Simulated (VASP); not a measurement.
Here is a VASP 6.6.1 calculation.

File INCAR:

```
SYSTEM = Se
ALGO = Normal
EDIFF = 1E-6
ENCUT = 500
GGA = PS
GGA_COMPAT = .False.
ISIF = 2
ISMEAR = 0
LASPH = .True.
LCHARG = .False.
LREAL = .False.
LWAVE = .False.
NBANDS = 9
NELM = 120
PREC = Accurate
SIGMA = 0.1
```

KPOINTS

```
k-points
0
Gamma
  20 20 20
  0 0 0
```

The input POSCAR:

```
Se
1.0
   -1.3852623849      1.3852623849      1.3852623849
    1.3852623849     -1.3852623849      1.3852623849
    1.3852623849      1.3852623849     -1.3852623849
Se
1
Direct
    0.0000000000      0.0000000000      0.0000000000
```

Potentials or basis: VASP PAW PBE potentials, release 64 (Se).

The run is started by

```console
$ cat potpaw_PBE.64/Se/POTCAR > POTCAR
$ mpirun -np 1 vasp_std > vasp.out
```

(1) Estimate the band gap on the k mesh.

(2) Predict the pressure.

Answers

(1) zero (bands 3 and 4 overlap by 16.90 eV).

(2) 191.0 GPa.

Caveat: the cell stands under pressure; the PAW data sets were made with another functional, which shifts forces and pressure a little.

Cost: the PBEsol single point behind this took 13 s (wall time) on one MPI rank of Intel Xeon 8259CL. The host was shared with other jobs, which can slow a run.
